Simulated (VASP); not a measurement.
# BiW (WC type) (P-6m2) in VASP: single point with PBE

Aim: the single point of BiW (WC type) with PBE.

Program: VASP 6.6.1. These are calculated values, not measurements. Logs are shortened: lines on timing, memory, paths and dates and some standing lists are left out, and cuts for length are marked.

## Step 1: The cell of the first run

Symmetry: P-6m2, No. 187, hexagonal system. Conventional cell: a = 3.122 Å, b = 3.122 Å, c = 4.161 Å, α = 90.00°, β = 90.00°, γ = 120.00°. W (site symmetry -6m2) has 6 Bi at 2.75 Å and 6 W at 3.12 Å within 3.6 Å. Within 3.6 Å of Bi (site symmetry -6m2) lie 6 W at 2.75 Å and 6 Bi at 3.12 Å.

## Step 2: Single point, PBE

Input file INCAR:

```
SYSTEM = BiW
  PREC = Accurate
  ENCUT = 520
  EDIFF = 1E-7
  ISMEAR = -1
  SIGMA = 0.1
  LREAL = .False.
  LASPH = .True.
  NELM = 60
  ALGO = Normal
  ISIF = 2
  LWAVE = .False.
  LCHARG = .False.
  GGA = PE
  NBANDS = 22
```

Input file KPOINTS:

```
Automatic mesh
0
Gamma
  12 12 11
  0 0 0
```

Input file POSCAR:

```
BiW
1.0
    3.1215716304      0.0000000000      0.0000000000
   -1.5607858152      2.7033603316      0.0000000000
    0.0000000000      0.0000000000      4.1611042722
W Bi
1 1
Direct
    0.0000000000      0.0000000000      0.0000000000
    0.3333333333      0.6666666667      0.5000000000
```

Potentials or basis: VASP PAW PBE potentials, release 64 (W_sv, Bi_d).

Run with:

```console
> cat potpaw_PBE.64/W_sv/POTCAR potpaw_PBE.64/Bi_d/POTCAR > POTCAR
> mpirun -np 1 vasp_std > vasp.out
```

OUTCAR:

```text
SYSTEM = BiW
   PREC = Accurate
   ENCUT = 520
   EDIFF = 1E-7
   ISMEAR = -1
   LREAL = .False.
   LASPH = .True.
   NELM = 60
   ISIF = 2
   GGA = PE

 ion  position               nearest neighbor table
   1  0.000  0.000  0.000-   2 2.75   2 2.75   2 2.75   2 2.75   2 2.75   2 2.75
   2  0.333  0.667  0.500-   1 2.75   1 2.75   1 2.75   1 2.75   1 2.75   1 2.75

  LATTYP: Found a hexagonal cell.
 ALAT       =     3.1215716304
 C/A-ratio  =     1.3330157898

  Lattice vectors:

 A1 = (   3.1215716304,   0.0000000000,   0.0000000000)
 A2 = (  -1.5607858152,   2.7033603316,   0.0000000000)
 A3 = (   0.0000000000,   0.0000000000,   4.1611042722)

Analysis of symmetry for initial positions (statically):
=====================================================================
 Subroutine PRICEL returns:
 Original cell was already a primitive cell.

 Routine SETGRP: Setting up the symmetry group for a
 hexagonal supercell.

 Subroutine GETGRP returns: Found 12 space group operations
 (whereof 12 operations were pure point group operations)
 out of a pool of 24 trial point group operations.

The static configuration has the point symmetry D_3h.

Analysis of symmetry for dynamics (positions and initial velocities):
=====================================================================
 Subroutine PRICEL returns:
 Original cell was already a primitive cell.

 Routine SETGRP: Setting up the symmetry group for a
 hexagonal supercell.

 Subroutine GETGRP returns: Found 12 space group operations
 (whereof 12 operations were pure point group operations)
 out of a pool of 24 trial point group operations.

The dynamic configuration has the point symmetry D_3h.

 Subroutine INISYM returns: Found 12 space group operations
 (whereof 12 operations are pure point group operations),
 and found     1 'primitive' translations

----------------------------------------------------------------------------------------

                                     Primitive cell

  volume of cell :      35.1144

  direct lattice vectors                    reciprocal lattice vectors
     3.121571630  0.000000000  0.000000000     0.320351451  0.184954996  0.000000000
    -1.560785815  2.703360332  0.000000000     0.000000000  0.369909993  0.000000000
     0.000000000  0.000000000  4.161104272     0.000000000  0.000000000  0.240320822

  length of vectors
     3.121571630  3.121571630  4.161104272     0.369909992  0.369909993  0.240320822

  position of ions in fractional coordinates (direct lattice)
     0.000000000  0.000000000  0.000000000
     0.333333333  0.666666667  0.500000000

  ion indices of the primitive-cell ions
   primitive index   ion index
                 1           1
                 2           2

----------------------------------------------------------------------------------------

 KPOINTS: Automatic mesh

Automatic generation of k-mesh.
 Grid dimensions read from file:
 generate k-points for:   12   12   11

 Generating k-lattice:

  Cartesian coordinates                     Fractional coordinates (reciprocal lattice)
     0.026695954  0.015412916  0.000000000     0.083333333  0.000000000  0.000000000
     0.000000000  0.030825833  0.000000000     0.000000000  0.083333333  0.000000000
     0.000000000  0.000000000  0.021847347     0.000000000  0.000000000  0.090909091

  Length of vectors
     0.030825833  0.030825833  0.021847347

  Shift w.r.t. Gamma in fractional coordinates (k-lattice)
     0.000000000  0.000000000  0.000000000

 Subroutine IBZKPT returns following result:
 ===========================================

 Found    114 irreducible k-points:

 Following reciprocal coordinates:
            Coordinates               Weight
  0.000000  0.000000  0.000000      1.000000
  0.083333  0.000000  0.000000      6.000000
  0.166667  0.000000  0.000000      6.000000
  0.250000  0.000000  0.000000      6.000000
  0.333333  0.000000  0.000000      6.000000
  0.416667  0.000000  0.000000      6.000000
[... 16 lines left out ...]
  0.250000  0.000000  0.090909     12.000000
  0.333333  0.000000  0.090909     12.000000
 [... further k-points ...]
   k-points           NKPTS =    114   k-points in BZ     NKDIM =    114   number of bands    NBANDS=     22
   number of dos      NEDOS =    301   number of ions     NIONS =      2
   total plane-waves  NPLWV =  18432
   dimension x,y,z NGX =    24 NGY =   24 NGZ =   32
   dimension x,y,z NGXF=    48 NGYF=   48 NGZF=   64
   ions per type =               1   1
   NGX,Y,Z   is equivalent  to a cutoff of  12.78, 12.78, 12.78 a.u.
   NGXF,Y,Z  is equivalent  to a cutoff of  25.56, 25.56, 25.57 a.u.
 SYSTEM =  BiW
   PREC   = accura    normal or accurate (medium, high low for compatibility)
   ISTART =      0    job   : 0-new  1-cont  2-samecut
   ICHARG =      2    charge: 1-file 2-atom 10-const
   ISPIN  =      1    spin polarized calculation?
   LNONCOLLINEAR =      F non collinear calculations
   LSORBIT =      F    spin-orbit coupling
   LASPH  =      T    aspherical Exc in radial PAW
   ENCUT  =  520.0 eV  38.22 Ry    6.18 a.u.   5.80  5.80  7.74*2*pi/ulx,y,z
   NELM   =     60;   NELMIN=  2; NELMDL= -5     # of ELM steps
   EDIFF  = 0.1E-06   stopping-criterion for ELM
   LREAL  =      F    real-space projection
   EDIFFG = 0.1E-05   stopping-criterion for IOM
   NSW    =      0    number of steps for IOM
   IBRION =     -1    ionic relax: 0-MD 1-quasi-New 2-CG
   NFREE  =      0    steps in history (QN), initial steepest desc. (CG)
   ISIF   =      2    stress and relaxation
   ISYM   =      2    0-nonsym 1-usesym 2-fastsym
   POTIM  = 0.5000    time-step for ionic-motion
   TEBEG  =    0.0;   TEEND  =   0.0 temperature during run
   PSTRESS=    0.0 pullay stress
   NELECT =      29.0000    total number of electrons
   NUPDOWN=      -1.0000    fix difference up-down
   EMIN   =  10.00;   EMAX   =-10.00  energy-range for DOS
   EFERMI =   0.00;   METHOD = LEGACY
   ISMEAR =    -1;   SIGMA  =   0.10  broadening in eV -4-tet -1-fermi 0-gaus
   EFERMI_NEDOS =   21; number of points for ismear=-14 and -15
   IALGO  =     38    algorithm
   IMIX   =      4    mixing-type and parameters
     AMIX     =   0.40;   BMIX     =  1.00
     AMIX_MAG =   1.60;   BMIX_MAG =  1.00
  volume/ion in A,a.u.               =      17.56       118.48
  Fermi-wavevector in a.u.,A,eV,Ry     =   1.535956  2.902537 32.098348  2.359162
  Thomas-Fermi vector in A             =   2.642672
   LORBIT       =      0    0 simple, 1 ext, 2 COOP (PROOUT), +10 PAW based schemes
   GGA     = PE    functional components
   LHFCALC =     F    Hartree Fock is set to
   AEXX    =    0.0000 exact exchange contribution
   IVDW    =     0    specifies the selected vdW correction
   LEPSILON=     F    determine dielectric tensor
   LRPA    =     F    only Hartree local field effects (RPA)
 non-spin polarized calculation
  energy-cutoff  :      520.00
  volume of cell :       35.11
 maximum number of plane-waves:       962
 NGX is ok and might be reduce to    24

 number of electron      29.0000003 magnetization

 Free energy of the ion-electron system (eV)
  ---------------------------------------------------
  ext. energy  EPLUGINS =         0.00000000
  ---------------------------------------------------
  free energy    TOTEN  =       -13.62333338 eV

  energy without entropy =      -13.57199254  energy(sigma->0) =      -13.59766296

 E-fermi :  13.5933     XC(G=0): -13.1548

 val. band max:       13.5826519105   @ k =   0.0833   0.0833   0.2727
 cond. band min:      13.5978301065   @ k =   0.2500   0.0000   0.2727
 fundamental gap:      0.0151781960
 Fermi energy:        13.5932807751

 k-point     1 :       0.0000    0.0000    0.0000
  band No.  band energies     occupation
      1     -60.3997      2.00000
      2     -24.8160      2.00000
      3     -24.5027      2.00000
      4     -24.5027      2.00000
      5     -10.1324      2.00000
      6     -10.1220      2.00000
[... 14 lines left out ...]
     21      25.9625      0.00000
     22      25.9684      0.00000

 k-point     2 :       0.0833    0.0000    0.0000
  band No.  band energies     occupation
      1     -60.3983      2.00000
      2     -24.8128      2.00000
      3     -24.5297      2.00000
      4     -24.5089      2.00000
      5     -10.1363      2.00000
      6     -10.1051      2.00000
[... 14 lines left out ...]
     21      25.7883      0.00000
     22      26.3900      0.00000

 k-point     3 :       0.1667    0.0000    0.0000
  band No.  band energies     occupation
      1     -60.3943      2.00000
      2     -24.8043      2.00000
      3     -24.6028      2.00000
      4     -24.5258      2.00000
      5     -10.1697      2.00000
      6     -10.0372      2.00000
[... 14 lines left out ...]
     21      25.0515      0.00000
     22      26.4319      0.00000

 k-point     4 :       0.2500    0.0000    0.0000
  band No.  band energies     occupation
      1     -60.3888      2.00000
      2     -24.7925      2.00000
      3     -24.7012      2.00000
      4     -24.5489      2.00000
      5     -10.2161      2.00000
      6      -9.9461      2.00000
[... 14 lines left out ...]
     21      23.9313      0.00000
     22      27.5250      0.00000

 k-point     5 :       0.3333    0.0000    0.0000
  band No.  band energies     occupation
      1     -60.3833      2.00000
      2     -24.7980      2.00000
      3     -24.7806      2.00000
      4     -24.5718      2.00000
      5     -10.2629      2.00000
      6      -9.9715      2.00000
[... 417 lines left out ...]
 k-point    22 :       0.1667    0.0000    0.0909
  band No.  band energies     occupation
      1     -60.3942      2.00000
      2     -24.8064      2.00000
      3     -24.6026      2.00000
      4     -24.5260      2.00000
      5     -10.1695      2.00000
      6     -10.0351      2.00000
[... 14 lines left out ...]
     21      24.8847      0.00000
     22      26.4693      0.00000

 k-point    23 :       0.2500    0.0000    0.0909
  band No.  band energies     occupation
      1     -60.3888      2.00000
      2     -24.7941      2.00000
      3     -24.7008      2.00000
      4     -24.5491      2.00000
      5     -10.2153      2.00000
      6      -9.9476      2.00000
[... 14 lines left out ...]
     21      24.4452      0.00000
     22      26.7772      0.00000

 k-point    24 :       0.3333    0.0000    0.0909
  band No.  band energies     occupation
      1     -60.3833      2.00000
      2     -24.7979      2.00000
      3     -24.7813      2.00000
      4     -24.5720      2.00000
      5     -10.2615      2.00000
      6      -9.9769      2.00000
[... 14 lines left out ...]
     21      24.1960      0.00000
     22      25.0010      0.00000

 [... further k-points ...]
[... 5 lines left out ...]
  --------------------------------------------------------------------------------------
  -------------------------------------------------------------------------------------
  Total        8.3807530      8.3807530      8.4196621     -0.0000000      0.0000000      0.0000000
  in kB      382.3911044    382.3911044    384.1664253     -0.0000000      0.0000000      0.0000000
  external PRESSURE =     382.9828780 kB  Pullay stress =       0.0000000 kB

 VOLUME and BASIS-vectors are now :
 -----------------------------------------------------------------------------
  energy-cutoff  :      520.00
  volume of cell :       35.11
      direct lattice vectors                 reciprocal lattice vectors
     3.121571630  0.000000000  0.000000000     0.320351451  0.184954996  0.000000000
    -1.560785815  2.703360332  0.000000000     0.000000000  0.369909993  0.000000000
     0.000000000  0.000000000  4.161104272     0.000000000  0.000000000  0.240320822

 POSITION                                       TOTAL-FORCE (eV/Angst)
 -----------------------------------------------------------------------------------
      0.00000      0.00000      0.00000         0.000000      0.000000      0.000000
     -0.00000      1.80224      2.08055        -0.000000     -0.000000      0.000000
 -----------------------------------------------------------------------------------
    total drift:                                0.000000     -0.000000     -0.000000

  FREE ENERGIE OF THE ION-ELECTRON SYSTEM (eV)
  ---------------------------------------------------
  free  energy   TOTEN  =       -13.6233333798 eV

  energy  without entropy=      -13.5719925373  energy(sigma->0) =      -13.59766296
```

Run time: 40 s. Hardware: 1 thread of Intel Xeon Platinum 8259CL at 2.50GHz (Skylake/Cascade Lake), shared host; peak memory 0.21 GiB.

Results:

| Item | Value |
| --- | --- |
| Free energy | -13.6233 eV |
| Pressure | 38.3 GPa |
| Band gap on the k mesh | zero (an odd number of electrons rules out a gap without spin polarisation) |

Caveat: the cell stands under pressure; spin-orbit coupling is left out, which moves the levels of the heavy elements.
